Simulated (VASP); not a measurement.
# Rh (Fm-3m) in VASP: relaxation of cell and atoms with PBEsol

Aim: the relaxation of cell and atoms of Rh with PBEsol.

Everything below comes from runs of VASP 6.6.1. Logs are shortened: lines on timing, memory, paths and dates and some standing lists are left out, and cuts for length are marked.

## 1. The cell of the first run

The structure is cubic, space group Fm-3m (No. 225). The conventional cell has a = 3.780 Å, b = 3.780 Å, c = 3.780 Å, α = 90.00°, β = 90.00°, γ = 90.00°. Rh (site symmetry m-3m) has 12 Rh at 2.67 Å within 3.5 Å.

## 2. Relaxation of cell and atoms, PBEsol

INCAR

```
PREC = Accurate
ENCUT = 500
EDIFF = 1E-7
ISMEAR = -1
SIGMA = 0.15
LREAL = F
LASPH = T
NELM = 120
ALGO = Normal
ISIF = 3
LWAVE = F
LCHARG = F
GGA = PS
IBRION = 2
NSW = 80
EDIFFG = -0.001
GGA_COMPAT = F
NELMIN = 4
```

KPOINTS

```
regular mesh
0
Gamma
  20 20 20
```

POSCAR

```
Rh
1.0
    0.0000000000      1.8899900502      1.8899900502
    1.8899900502      0.0000000000      1.8899900502
    1.8899900502      1.8899900502      0.0000000000
Rh
1
Direct
    0.0000000000      0.0000000000      0.0000000000
```

Potentials or basis: VASP PAW PBE potentials, release 64 (Rh_pv).

The run is started by

```sh
$ cat potpaw_PBE.64/Rh_pv/POTCAR > POTCAR
$ mpirun -np 1 vasp_std > vasp.out
```

OUTCAR:

```text
PREC = Accurate
   ENCUT = 500
   EDIFF = 1E-7
   ISMEAR = -1
   LREAL = F
   LASPH = T
   NELM = 120
   ISIF = 3
   GGA = PS
   IBRION = 2
   NSW = 80
   EDIFFG = -0.001
   NELMIN = 4

 ion  position               nearest neighbor table
   1  0.000  0.000  0.000-

  LATTYP: Found a face centered cubic cell.
 ALAT       =     3.7799801004

  Lattice vectors:

 A1 = (   0.0000000000,   1.8899900502,   1.8899900502)
 A2 = (   1.8899900502,   0.0000000000,   1.8899900502)
 A3 = (   1.8899900502,   1.8899900502,   0.0000000000)

Analysis of symmetry for initial positions (statically):
=====================================================================
 Subroutine PRICEL returns:
 Original cell was already a primitive cell.

 Routine SETGRP: Setting up the symmetry group for a
 face centered cubic supercell.

 Subroutine GETGRP returns: Found 48 space group operations
 (whereof 48 operations were pure point group operations)
 out of a pool of 48 trial point group operations.

The static configuration has the point symmetry O_h .

Analysis of symmetry for dynamics (positions and initial velocities):
=====================================================================
 Subroutine PRICEL returns:
 Original cell was already a primitive cell.

 Routine SETGRP: Setting up the symmetry group for a
 face centered cubic supercell.

 Subroutine GETGRP returns: Found 48 space group operations
 (whereof 48 operations were pure point group operations)
 out of a pool of 48 trial point group operations.

The dynamic configuration has the point symmetry O_h .

 Subroutine INISYM returns: Found 48 space group operations
 (whereof 48 operations are pure point group operations),
 and found     1 'primitive' translations

----------------------------------------------------------------------------------------

                                     Primitive cell

  volume of cell :      13.5023

  direct lattice vectors                    reciprocal lattice vectors
     0.000000000  1.889990050  1.889990050    -0.264551657  0.264551657  0.264551657
     1.889990050  0.000000000  1.889990050     0.264551657 -0.264551657  0.264551657
     1.889990050  1.889990050  0.000000000     0.264551657  0.264551657 -0.264551657

  length of vectors
     2.672849562  2.672849562  2.672849562     0.458216912  0.458216912  0.458216912

  position of ions in fractional coordinates (direct lattice)
     0.000000000  0.000000000  0.000000000

  ion indices of the primitive-cell ions
   primitive index   ion index
                 1           1

----------------------------------------------------------------------------------------

 KPOINTS: regular mesh

Automatic generation of k-mesh.
 Grid dimensions read from file:
 generate k-points for:   20   20   20

 Generating k-lattice:

  Cartesian coordinates                     Fractional coordinates (reciprocal lattice)
    -0.013227583  0.013227583  0.013227583     0.050000000  0.000000000  0.000000000
     0.013227583 -0.013227583  0.013227583     0.000000000  0.050000000  0.000000000
     0.013227583  0.013227583 -0.013227583     0.000000000  0.000000000  0.050000000

  Length of vectors
     0.022910846  0.022910846  0.022910846

  Shift w.r.t. Gamma in fractional coordinates (k-lattice)
     0.000000000  0.000000000  0.000000000

 Subroutine IBZKPT returns following result:
 ===========================================

 Found    256 irreducible k-points:

 Following reciprocal coordinates:
            Coordinates               Weight
  0.000000  0.000000  0.000000      1.000000
  0.050000  0.000000  0.000000      8.000000
  0.100000  0.000000  0.000000      8.000000
  0.150000  0.000000  0.000000      8.000000
  0.200000  0.000000  0.000000      8.000000
  0.250000  0.000000  0.000000      8.000000
[... 16 lines left out ...]
 -0.400000  0.050000  0.000000     24.000000
 -0.350000  0.050000  0.000000     24.000000
 [... further k-points ...]
   k-points           NKPTS =    256   k-points in BZ     NKDIM =    256   number of bands    NBANDS=     11
   number of dos      NEDOS =    301   number of ions     NIONS =      1
   total plane-waves  NPLWV =   8000
   dimension x,y,z NGX =    20 NGY =   20 NGZ =   20
   dimension x,y,z NGXF=    40 NGYF=   40 NGZF=   40
   ions per type =               1
   NGX,Y,Z   is equivalent  to a cutoff of  12.44, 12.44, 12.44 a.u.
   NGXF,Y,Z  is equivalent  to a cutoff of  24.88, 24.88, 24.88 a.u.
 SYSTEM =  unknown system
   PREC   = accura    normal or accurate (medium, high low for compatibility)
   ISTART =      0    job   : 0-new  1-cont  2-samecut
   ICHARG =      2    charge: 1-file 2-atom 10-const
   ISPIN  =      1    spin polarized calculation?
   LNONCOLLINEAR =      F non collinear calculations
   LSORBIT =      F    spin-orbit coupling
   LASPH  =      T    aspherical Exc in radial PAW
   ENCUT  =  500.0 eV  36.75 Ry    6.06 a.u.   4.87  4.87  4.87*2*pi/ulx,y,z
   NELM   =    120;   NELMIN=  4; NELMDL= -5     # of ELM steps
   EDIFF  = 0.1E-06   stopping-criterion for ELM
   LREAL  =      F    real-space projection
   EDIFFG = -.1E-02   stopping-criterion for IOM
   NSW    =     80    number of steps for IOM
   IBRION =      2    ionic relax: 0-MD 1-quasi-New 2-CG
   NFREE  =      1    steps in history (QN), initial steepest desc. (CG)
   ISIF   =      3    stress and relaxation
   ISYM   =      2    0-nonsym 1-usesym 2-fastsym
   POTIM  = 0.5000    time-step for ionic-motion
   TEBEG  =    0.0;   TEEND  =   0.0 temperature during run
   PSTRESS=    0.0 pullay stress
   NELECT =      15.0000    total number of electrons
   NUPDOWN=      -1.0000    fix difference up-down
   EMIN   =  10.00;   EMAX   =-10.00  energy-range for DOS
   EFERMI =   0.00;   METHOD = LEGACY
   ISMEAR =    -1;   SIGMA  =   0.15  broadening in eV -4-tet -1-fermi 0-gaus
   EFERMI_NEDOS =   21; number of points for ismear=-14 and -15
   IALGO  =     38    algorithm
   IMIX   =      4    mixing-type and parameters
     AMIX     =   0.40;   BMIX     =  1.00
     AMIX_MAG =   1.60;   BMIX_MAG =  1.00
  volume/ion in A,a.u.               =      13.50        91.12
  Fermi-wavevector in a.u.,A,eV,Ry     =   1.695518  3.204064 39.113773  2.874781
  Thomas-Fermi vector in A             =   2.776547
   LORBIT       =      0    0 simple, 1 ext, 2 COOP (PROOUT), +10 PAW based schemes
   GGA     = PS    functional components
   LHFCALC =     F    Hartree Fock is set to
   AEXX    =    0.0000 exact exchange contribution
   IVDW    =     0    specifies the selected vdW correction
   LEPSILON=     F    determine dielectric tensor
   LRPA    =     F    only Hartree local field effects (RPA)
 conjugate gradient relaxation of ions
 non-spin polarized calculation
  energy-cutoff  :      500.00
  volume of cell :       13.50
 maximum number of plane-waves:       360
   NGX =  9   NGY =  9   NGZ =  9

--------------------------------------- Ionic step        1  -------------------------------------------

 number of electron      15.0000006 magnetization

 Free energy of the ion-electron system (eV)
  ---------------------------------------------------
  ext. energy  EPLUGINS =         0.00000000
  ---------------------------------------------------
  free energy    TOTEN  =        -8.18564074 eV

  energy without entropy =       -8.08741070  energy(sigma->0) =       -8.13652572

------------------------ aborting loop because EDIFF is reached ----------------------------------------

  FORCE on cell =-STRESS in cart. coord.  units (eV):
  Direction    XX          YY          ZZ          XY          YZ          ZX
  --------------------------------------------------------------------------------------
  -------------------------------------------------------------------------------------
  Total        0.0798492      0.0798492      0.0798492      0.0000000     -0.0000000     -0.0000000
  in kB        9.4748546      9.4748546      9.4748546      0.0000000     -0.0000000     -0.0000000
  external PRESSURE =       9.4748546 kB  Pullay stress =       0.0000000 kB
[... 55 lines left out ...]
  energy  without entropy=       -8.0846465941  energy(sigma->0) =       -8.13479534

--------------------------------------- Ionic step        3  -------------------------------------------

 number of electron      15.0000007 magnetization

 Free energy of the ion-electron system (eV)
  ---------------------------------------------------
  ext. energy  EPLUGINS =         0.00000000
  ---------------------------------------------------
  free energy    TOTEN  =        -8.18577173 eV

  energy without entropy =       -8.08695891  energy(sigma->0) =       -8.13636532

 E-fermi :  12.0162     XC(G=0): -14.3131

 val. band max:       12.0069038962   @ k =   0.3500   0.1000   0.0000
 cond. band min:      12.0201863505   @ k =   0.3000   0.3000   0.0000
 fundamental gap:      0.0132824543
 Fermi energy:        12.0161881623

 k-point     1 :       0.0000    0.0000    0.0000
  band No.  band energies     occupation
      1     -34.3226      2.00000
      2     -34.3226      2.00000
      3     -34.3226      2.00000
      4       3.8645      2.00000
      5       8.8673      2.00000
      6       8.8673      2.00000
      7       8.8673      2.00000
      8      11.0284      1.99724
      9      11.0284      1.99724
     10      27.9518      0.00000
     11      32.3669      0.00000
[... 309 lines left out ...]
 k-point    24 :      -0.3500    0.0500    0.0000
  band No.  band energies     occupation
      1     -34.9698      2.00000
      2     -34.4330      2.00000
      3     -34.4072      2.00000
      4       5.9577      2.00000
      5       8.9324      2.00000
      6       9.0198      2.00000
      7      10.3386      1.99997
      8      11.8402      1.52754
      9      12.6025      0.03935
     10      23.5003      0.00000
     11      28.3919      0.00000

 [... further k-points ...]

------------------------ aborting loop because EDIFF is reached ----------------------------------------

  FORCE on cell =-STRESS in cart. coord.  units (eV):
  Direction    XX          YY          ZZ          XY          YZ          ZX
  --------------------------------------------------------------------------------------
  -------------------------------------------------------------------------------------
  Total        0.0007216      0.0007216      0.0007216      0.0000000      0.0000000     -0.0000000
  in kB        0.0853507      0.0853507      0.0853507      0.0000000      0.0000000     -0.0000000
  external PRESSURE =       0.0853507 kB  Pullay stress =       0.0000000 kB
[... 16 lines left out ...]
  FREE ENERGIE OF THE ION-ELECTRON SYSTEM (eV)
  ---------------------------------------------------
  free  energy   TOTEN  =        -8.1857717308 eV

  energy  without entropy=       -8.0869589119  energy(sigma->0) =       -8.13636532

 reached required accuracy - stopping structural energy minimisation
```

Wall time 39 s (1 thread of Intel Xeon 8481C, shared host); peak memory 0.16 GiB.

What came out:

| Quantity | Value |
| --- | --- |
| Free energy | -8.1858 eV |
| Relaxed volume | 13.55 Å³/atom |
| Relaxed cell | a = 2.676 Å, b = 2.676 Å, c = 2.676 Å, α = 60.00°, β = 60.00°, γ = 60.00° |
| Space group after relaxing (to 0.1 Å) | Fm-3m (No. 225) |
| Energy gained by relaxing | 0.1 meV/atom |
| Ionic steps | 3 |
| Pressure after relaxing | 0.0 GPa |
| Band gap on the k mesh | zero (an odd number of electrons rules out a gap without spin polarisation) |

The path:
```tsv
step	energy change (eV)	largest force (eV/Å)	pressure (GPa)	volume (Å³)
1	0.0000	0.0000	0.95	13.50
2	0.0007	0.0000	-2.33	13.66
3	-0.0001	0.0000	0.01	13.55
```

Final structure:
```cif
data_structure
_symmetry_space_group_name_H-M 'P 1'
_symmetry_Int_Tables_number 1
_cell_length_a 2.6758
_cell_length_b 2.6758
_cell_length_c 2.6758
_cell_angle_alpha 60.000
_cell_angle_beta 60.000
_cell_angle_gamma 60.000
_cell_volume 13.55
loop_
_atom_site_label
_atom_site_type_symbol
_atom_site_fract_x
_atom_site_fract_y
_atom_site_fract_z
_atom_site_occupancy
Rh1 Rh 0.00000 0.00000 0.00000 1
```

Caveat: the PAW data sets were made with another functional, which shifts forces and pressure a little.
